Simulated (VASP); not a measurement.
A run of VASP 6.6.1 is set up as follows.

The input POSCAR:

```
ZnS
1.0
    3.8455552834      0.0000000000      0.0000000000
   -1.9227776417      3.3303485671      0.0000000000
    0.0000000000      0.0000000000      6.3070879111
Zn S
2 2
Direct
    0.6666666667      0.3333333333      0.6454184368
    0.3333333333      0.6666666667      0.1454184368
    0.6666666667      0.3333333333      0.0198731322
    0.3333333333      0.6666666667      0.5198731322
```

The input INCAR.step1:

```
PREC = Accurate
ENCUT = 520
EDIFF = 1E-5
ISMEAR = 0
SIGMA = 0.02
LREAL = False
LASPH = True
NELM = 80
ALGO = Normal
ISIF = 2
LWAVE = True
NBANDS = 26
GGA = PE
KPAR = 4
```

File INCAR.step2:

```
PREC = Accurate
ENCUT = 520
EDIFF = 1E-7
ISMEAR = 0
SIGMA = 0.02
LREAL = False
LASPH = True
NELM = 80
ALGO = Normal
ISIF = 2
LWAVE = False
LCHARG = True
GGA = PE
LHFCALC = True
HFSCREEN = 0.2079
PRECFOCK = Normal
LVHAR = True
NBANDS = 26
ISTART = 1
KPAR = 4
```

KPOINTS

```
regular mesh
0
Gamma
  6 6 4
```

Potentials or basis: VASP PAW PBE potentials, release 64 (Zn, S).

The run is started by

```bash
$ cat potpaw_PBE.64/Zn/POTCAR potpaw_PBE.64/S/POTCAR > POTCAR
$ cp INCAR.step1 INCAR
$ mpirun -np 4 vasp_std > vasp.out
$ cp INCAR.step2 INCAR
$ mpirun -np 4 vasp_std > vasp.out
```

Problem. Estimate the band gap on the k mesh.

Solution. 3.28 eV.

Problem. What does it give for the largest force?

Solution. 0.006 eV/Å.

Problem. Predict the pressure.

Solution. -0.7 GPa.

Stress tensor (GPa, compression positive):
```
-0.70  0.00  0.00
 0.00 -0.70  0.00
 0.00  0.00 -0.83
```

Caveat: the PAW data sets were made with another functional, which shifts forces and pressure a little.

Cost: the HSE06 single point behind this (4 atoms in its input) needed 50 min (wall time) on 4 MPI ranks of Intel Xeon 6975P-C (Granite Rapids). The host was shared, so the time is rough.
